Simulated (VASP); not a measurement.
Crystal: ZnCd3S4.

```
Zn Cd S
1.0
     5.75955    0.00000    0.00000
     0.00000    5.75955    0.00000
     0.00000    0.00000    5.75955
Zn Cd S
1 3 4
Direct
  0.00000 0.00000 0.00000
  0.00000 0.50000 0.50000
  0.50000 0.50000 0.00000
  0.50000 0.00000 0.50000
  0.76361 0.76361 0.23639
  0.76361 0.23639 0.76361
  0.23639 0.76361 0.76361
  0.23639 0.23639 0.23639
```

```yaml
Program: VASP 6.6.1
Task: relaxation of cell and atoms
Functional: LDA
Potentials_or_basis: VASP PAW LDA potentials, release 64 (Zn, Cd, S)
Cutoff: 500 eV
k_mesh: 3 × 3 × 3
Occupations: gaussian, width 0.01 eV
Spin: no spin polarisation
```

At the start: pressure -3.6 GPa; volume 23.88 Å³/atom.

Question: Where does the relaxation end?

Answer: Over 3 steps the energy falls by 15.6 meV/atom and the volume is 22.57 Å³/atom (-5.5 %); space group P-43m (No. 215, to 0.1 Å) before and after.

The path:
| step | energy change (eV) | largest force (eV/Å) | pressure (GPa) | volume (Å³) |
| --- | --- | --- | --- | --- |
| 1 | 0.0000 | 0.0391 | -3.60 | 191.06 |
| 2 | -0.1047 | 0.0274 | 1.66 | 176.61 |
| 3 | -0.1246 | 0.0064 | 0.00 | 180.52 |

Final structure:
```xyz
8
Lattice="5.6517 0.0000 0.0000 0.0000 5.6517 0.0000 0.0000 0.0000 5.6517" Properties=species:S:1:pos:R:3 pbc="T T T"
Zn    0.0000    0.0000    0.0000
Cd    0.0000    2.8258    2.8258
Cd    2.8258    2.8258    0.0000
Cd    2.8258    0.0000    2.8258
S     4.3149    4.3149    1.3368
S     4.3149    1.3368    4.3149
S     1.3368    4.3149    4.3149
S     1.3368    1.3368    1.3368
```

Cost: the LDA cell relaxation behind this (8 atoms in its input) needed 44 s (wall time) on one MPI rank of Intel Xeon 8481C. Launch command: `mpirun -np 1 vasp_std > vasp.out`. The host was shared with other jobs.
